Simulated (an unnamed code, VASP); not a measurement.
**One calculation of AsS2, two programs**

```
CELL_PARAMETERS angstrom
0.00000 3.98823 3.98823
3.98823 0.00000 3.98823
3.98823 3.98823 0.00000
ATOMIC_POSITIONS crystal
As 0.00000 0.00000 0.00000
As 0.25000 0.25000 0.25000
S 0.62500 0.62500 0.62500
S 0.12500 0.62500 0.62500
S 0.62500 0.62500 0.12500
S 0.62500 0.12500 0.62500
```

Alike in both runs: task relaxation of cell and atoms; functional r2SCAN; k mesh 4 × 4 × 4; occupations gaussian, width 0.1 eV; no spin polarisation.

```csv
,VASP,unnamed code
version,VASP 6.6.1,unnamed code
potentials or method,"VASP PAW PBE potentials, release 64 (As, S), cutoff 600 eV","scalar-relativistic, plane waves, PAW"
valence electrons in the cell,34,54
```

|  | VASP | unnamed code | unnamed code less VASP |
| --- | --- | --- | --- |
| gap on the k mesh at the Fermi level, each at its own relaxed structure (eV) | none | none | - |
| relaxed volume (Å³/atom) | 17.93 | 17.91 | -0.018 |
| relaxed length of the cell vector where the two differ most in proportion (Å) | 5.339 | 5.337 | -0.0017 |

VASP's potentials were made for PBE, not for r2SCAN. A gap of «none» marks a metal or a gap that the smearing closes. VASP's potentials hold 34 valence electrons a cell and the unnamed code's 54, so a difference there can come from the potentials and not from the codes.

Noted on VASP's run: the volume moved by over 15 %.

Cost of the runs:

|  | VASP | unnamed code |
| --- | --- | --- |
| wall time | not given | 14 s |
| run on | 1 core | 1 thread |
| processor | Intel Xeon 8259CL | Intel Xeon 6975P-C (Granite Rapids) |
| launch command | `mpirun -np 1 vasp_std > vasp.out` | `dft run input.yaml --threads 1 --pin off --max-ram 2560MiB --backend cpu --events-out ev --progress --plain --runs-dir out` |

Each time is that of a single run on a host shared with other jobs, which can slow it. The unnamed code's time covers its whole relaxation, of 4 steps. The unnamed code was a development build. These times show the scale of the cost.
